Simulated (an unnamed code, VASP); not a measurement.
**Two plane-wave programs on ScPdSe**

The input INCAR:

```
PREC = Accurate
ENCUT = 600
EDIFF = 1E-6
ISMEAR = 0
SIGMA = 0.1
LREAL = False
LASPH = True
NELM = 60
ALGO = Normal
ISIF = 3
LWAVE = False
LCHARG = False
GGA = PE
IBRION = 2
NSW = 90
EDIFFG = -0.04
```

Contents of KPOINTS:

```
Automatic mesh
0
Gamma
  4 4 4
```

The input POSCAR:

```
ScPdSe
1.0
    3.9692684407      0.0000000000      0.0000000000
    0.0000000000      3.9692684407      0.0000000000
    0.0000000000      0.0000000000      6.8480148153
Sc Pd Se
2 2 2
Direct
    0.5000000000      0.0000000000      0.6480000000
    0.0000000000      0.5000000000      0.3520000000
    0.5000000000      0.0000000000      0.2305000000
    0.0000000000      0.5000000000      0.7695000000
    0.0000000000      0.0000000000      0.0000000000
    0.5000000000      0.5000000000      0.0000000000
```

Input for the unnamed code:

```yaml
crystal:
  lattice:
    - [3.9692684407, 0.0, 0.0]
    - [0.0, 3.9692684407, 0.0]
    - [0.0, 0.0, 6.8480148153]
  atoms:
    - { symbol: Sc, position: [0.5, 0.0, 0.648] }
    - { symbol: Sc, position: [0.0, 0.5, 0.352] }
    - { symbol: Pd, position: [0.5, 0.0, 0.2305] }
    - { symbol: Pd, position: [0.0, 0.5, 0.7695] }
    - { symbol: Se, position: [0.0, 0.0, 0.0] }
    - { symbol: Se, position: [0.5, 0.5, 0.0] }
basis:
  ecutwfc: 420
kpoints:
  mp_grid: { grid: [4, 4, 4] }
hamiltonian:
  xc: pbe
scf:
  occupations: { method: gaussian, width: 0.1 }
  lower_state_search: "off"
output:
  forces: true
  stress: true
  eigenvalues: true
relax:
  adjacent_minimum: "off"
  f_tol: 0.04
  max_steps: 70
  cell: { stress_tol: 0.4 }
```

Alike in both runs: task relaxation of cell and atoms; functional PBE; k mesh 4 × 4 × 4; occupations gaussian, width 0.1 eV; no spin polarisation.

|  | VASP | unnamed code |
| --- | --- | --- |
| version | VASP 6.6.1 | unnamed code |
| potentials or method | VASP PAW PBE potentials, release 64 (Sc_sv, Pd, Se), cutoff 600 eV | scalar-relativistic, plane waves, PAW |
| valence electrons in the cell | 54 | 90 |

```csv
,VASP,unnamed code,unnamed code less VASP
"gap on the k mesh at the Fermi level, each at its own relaxed structure (eV)",none,none,-
relaxed volume (Å³/atom),20.90,20.87,-0.034
relaxed length of the cell vector where the two differ most in proportion (Å),5.614,5.593,-0.0205
```

A gap of «none» marks a metal or a gap that the smearing closes. VASP's potentials hold 54 valence electrons a cell and the unnamed code's 90, so a difference there can come from the potentials and not from the codes.

The k mesh is coarse, so the values compare programs but aren't converged. Noted on VASP's run: the volume moved by over 15 %.

Time and hardware:

- unnamed code: 112 s of wall time on 1 thread of an Arm Neoverse V2, started by `dft run input.yaml --threads 1 --pin off --max-ram 2560MiB --backend cpu --events-out ev --progress --plain --runs-dir out`.

Each run was timed once on a host shared with other jobs, which can slow it. The unnamed code's time covers its whole relaxation, of 14 steps. The unnamed code was a development build. These times show the scale of the cost.
